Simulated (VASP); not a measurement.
The system is MgZnTe2.

```
Mg Te Zn
1.0
     4.43271    0.00000    0.00000
     0.00000    4.43271    0.00000
     0.00000    0.00000    6.34199
Mg Te Zn
1 2 1
Direct
  0.00000 0.00000 0.00000
  0.00000 0.50000 0.26494
  0.50000 0.00000 0.73506
  0.50000 0.50000 0.50000
```

Base run:

```yaml
Program: VASP 6.6.1
Functional: r2SCAN
Potentials_or_basis: VASP PAW PBE potentials, release 64 (Mg, Te, Zn)
Cutoff: 660 eV
k_mesh: 4 × 4 × 4
Occupations: gaussian, width 0.01 eV
Spin: no spin polarisation
```

Its results: band gap on the k mesh 2.10 eV; pressure 0.0 GPa; largest force 0.026 eV/Å.

**Question.** The run is repeated on the same cell with these changes: functional from r2SCAN to PBE; cutoff from 660 eV to 600 eV. What comes out?

**Answer.** Band gap on the k mesh 1.56 eV; pressure 1.1 GPa; largest force 0.061 eV/Å.

Caveats: spin-orbit coupling is left out, which moves the levels of the heavy elements; the PAW data sets were made with another functional, which shifts forces and pressure a little (at least some runs).

A k mesh can miss the band edges.

Wall time of the runs with 4 atoms in the input: PBE single point, 1.7 min; r2SCAN single point, 4.4 min. They ran on one MPI rank of Intel Xeon 8481C. Launch command: `mpirun -np 1 vasp_std > vasp.out`. This isn't a like-for-like benchmark. The hosts were shared, so the times are rough.
